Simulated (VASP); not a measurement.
Here is a VASP 6.6.1 calculation.

The input INCAR:

```
PREC = Accurate
ENCUT = 520
EDIFF = 1E-6
ISMEAR = 0
SIGMA = 0.02
LREAL = F
LASPH = T
NELM = 60
ALGO = Normal
ISIF = 2
LWAVE = F
LCHARG = F
GGA = PE
NBANDS = 44
```

The input KPOINTS:

```
regular mesh
0
Gamma
  6 6 6
```

POSCAR

```
SiO2
1.0
   -4.5052549926      4.5052549926      2.6365112082
    4.5052549926     -4.5052549926      2.6365112082
    4.5052549926      4.5052549926     -2.6365112082
Si O
4 8
Direct
    0.1769304070      0.1769304070      0.3538608140
    0.8230695930      0.1769304070      0.0000000000
    0.1769304070      0.8230695930      0.0000000000
    0.8230695930      0.8230695930      0.6461391860
    0.5000000000      0.5000000000      0.5000000000
    0.0000000000      0.5000000000      0.0000000000
    0.5000000000      0.0000000000      0.0000000000
    0.0000000000      0.0000000000      0.5000000000
    0.0000000000      0.2094528991      0.2094528991
    0.7905471009      0.0000000000      0.7905471009
    0.2094528991      0.0000000000      0.2094528991
    0.0000000000      0.7905471009      0.7905471009
```

Potentials or basis: VASP PAW PBE potentials, release 64 (Si, O).

Run with:

```sh
$ cat potpaw_PBE.64/Si/POTCAR potpaw_PBE.64/O/POTCAR > POTCAR
$ mpirun -np 1 vasp_std > vasp.out
```

**Question.** Predict the pressure.

**Answer.** 0.0 GPa.

**Question.** Estimate the band gap on the k mesh.

**Answer.** 5.36 eV.

Forces in eV/Å, atoms in the order of the input:
```
Si   0.016  0.016  0.000
Si   0.016 -0.016  0.000
Si  -0.016  0.016  0.000
Si  -0.016 -0.016  0.000
O    0.000  0.000  0.000
O    0.000  0.000  0.000
O    0.000  0.000  0.000
O    0.000  0.000  0.000
O   -0.012  0.000  0.000
O    0.000  0.012  0.000
O    0.000 -0.012  0.000
O    0.012  0.000  0.000
```

A k mesh can miss the band edges.

The PBE single point behind this (12 atoms in its input) took 5.4 min of wall time on one MPI rank of Intel Xeon Platinum 8488C (Sapphire Rapids). The host was shared, so the time is rough.
